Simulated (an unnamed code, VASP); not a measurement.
CdF2 in VASP and in the unnamed code

The input INCAR:

```
SYSTEM = CdF2
PREC = Accurate ; ENCUT = 520
EDIFF = 1E-6 ; ISMEAR = 0
SIGMA = 0.05 ; LREAL = .False.
LASPH = .True. ; NELM = 60
ALGO = Normal ; ISIF = 2
LWAVE = .False. ; LCHARG = .False.
LDIPOL = .True. ; IDIPOL = 3
DIPOL = 0.5 0.5 0.500 ; GGA = PE
NBANDS = 64
```

KPOINTS

```
Automatic mesh
0
Gamma
  9 9 1
  0 0 0
```

The input POSCAR:

```
CdF2
1.0
    3.8758283823      0.0000000000      0.0000000000
   -1.9379141912      3.3565658398      0.0000000000
    0.0000000000      0.0000000000     26.0761021784
F Cd
8 4
Direct
    0.0000000000      0.0000000000      0.2876196737
    0.3333333333      0.6666666667      0.3482997669
    0.6666666667      0.3333333333      0.4089798602
    0.0000000000      0.0000000000      0.4696599534
    0.3333333333      0.6666666667      0.5303400466
    0.6666666667      0.3333333333      0.5910201398
    0.0000000000      0.0000000000      0.6517002331
    0.3333333333      0.6666666667      0.7123803263
    0.6666666667      0.3333333333      0.3179597203
    0.3333333333      0.6666666667      0.4393199068
    0.0000000000      0.0000000000      0.5606800932
    0.6666666667      0.3333333333      0.6820402797
```

Input for the unnamed code:

```yaml
crystal:
  lattice:
    - [3.8758283823, 0.0, 0.0]
    - [-1.9379141912, 3.3565658398, 0.0]
    - [0.0, 0.0, 26.0761021784]
  atoms:
    - { symbol: F, position: [0.0, 0.0, 0.2876196737] }
    - { symbol: Cd, position: [0.6666666667, 0.3333333333, 0.3179597203] }
    - { symbol: F, position: [0.3333333333, 0.6666666667, 0.3482997669] }
    - { symbol: F, position: [0.6666666667, 0.3333333333, 0.4089798602] }
    - { symbol: Cd, position: [0.3333333333, 0.6666666667, 0.4393199068] }
    - { symbol: F, position: [0.0, 0.0, 0.4696599534] }
    - { symbol: F, position: [0.3333333333, 0.6666666667, 0.5303400466] }
    - { symbol: Cd, position: [0.0, 0.0, 0.5606800932] }
    - { symbol: F, position: [0.6666666667, 0.3333333333, 0.5910201398] }
    - { symbol: F, position: [0.0, 0.0, 0.6517002331] }
    - { symbol: Cd, position: [0.6666666667, 0.3333333333, 0.6820402797] }
    - { symbol: F, position: [0.3333333333, 0.6666666667, 0.7123803263] }
basis:
  ecutwfc: 420
kpoints:
  mp_grid: { grid: [9, 9, 1] }
hamiltonian:
  xc: pbe
scf:
  occupations: { method: gaussian, width: 0.05 }
output:
  forces: true
  stress: true
  eigenvalues: true
  write_density: true
  write_potential: true
  elf: true
  volumetric_format: npy
efield:
  axis: 3
  dipole_correction: true
  ramp_width: 0.04
```

Alike in both runs: task single point; functional PBE; k mesh 9 × 9 × 1; occupations gaussian, width 0.05 eV; no spin polarisation.

|  | VASP | unnamed code |
| --- | --- | --- |
| version | VASP 6.6.1 | unnamed code |
| potentials or method | VASP PAW PBE potentials, release 64 (F, Cd) | scalar-relativistic, plane waves, PAW |
| plane-wave cutoff (eV) | 520 | 420 |
| valence electrons in the cell | 104 | 136 |

VASP gave:

| Property | Result |
| --- | --- |
| gap on the k mesh at the Fermi level (eV) | 3.05 |
| least direct gap on the mesh (eV) | 3.36 |
| rms of the force components (eV/Å) | 0.018 |

Q: Estimate the unnamed code's values.

A: gap on the k mesh at the Fermi level (eV): 3.07; least direct gap on the mesh (eV): 3.38; rms of the force components (eV/Å): 0.013.

VASP's potentials hold 104 valence electrons a cell and the unnamed code's 136, so a difference there can come from the potentials and not from the codes. The unnamed code's warnings: xc potential rough in thin density.

Run times:

|  | VASP | unnamed code |
| --- | --- | --- |
| wall time | not given | 18 s |
| run on | 1 core | 4 threads |
| processor | Intel Xeon 6975P-C (Granite Rapids) | Intel Xeon at 2.5 GHz (Skylake/Cascade Lake) |
| launch command | `mpirun -np 1 vasp_std > vasp.out` | `dft run input.yaml --threads 4 --pin off --max-ram 8192MiB --backend cpu --events-out ev --progress --plain --runs-dir out` |

Each run was timed once on a shared host, so it is rough. A time includes anything else that the run computed. The unnamed code was a development build. These times show the scale of the cost.
